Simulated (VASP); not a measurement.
Runs of VASP 6.6.1 on MnS. It takes space group Fm-3m (No. 225, cubic). Conventional cell: a = 5.209 Å, b = 5.209 Å, c = 5.209 Å, α = 90.00°, β = 90.00°, γ = 90.00°. Mn (site symmetry m-3m) has 6 S at 2.60 Å within 3.4 Å. Within 3.4 Å of S (site symmetry m-3m) lie 6 Mn at 2.60 Å. 

```tsv
level	U	gap on the mesh (eV)	pressure (GPa)	moment (μB)
PBE	-	none	-2.9	4.71
PBE+U	Mn d U = 4.0 eV	0.56	4.3	5.00
PBE+U	Mn d U = 2.0 eV	none	2.3	(b)
PBE+U	Mn d U = 6.0 eV	(a)	5.7	5.00
```

Alike in all rows: task single point; potentials or basis VASP PAW PBE potentials, release 64 (Mn_pv, S); spin collinear, ferromagnetic start; cell as given; k mesh 12 × 12 × 12; cutoff (eV) 520; smearing gaussian 0.1 eV.

Estimate the missing entries.

(a) 1.24; (b) 4.98.

Caveats: a cell with one magnetic atom can't hold antiferromagnetic order, which such compounds often take; the cell stands under pressure (at least some runs); semilocal functionals often make such compounds metallic where correlation or magnetic order opens a gap, which also shifts bond lengths (at least some runs).

A k mesh can miss the band edges.

A gap of «none» marks levels without a gap at the run's occupations.

Wall times with 2 atoms in the input: PBE single point, 59 s; PBE+U single point (3 runs), 66 to 69 s each. They ran on one MPI rank of Intel Xeon Platinum 8488C (Sapphire Rapids). Launch command: `mpirun -np 1 vasp_std > vasp.out`. This isn't a like-for-like benchmark. The hosts were shared with other jobs.
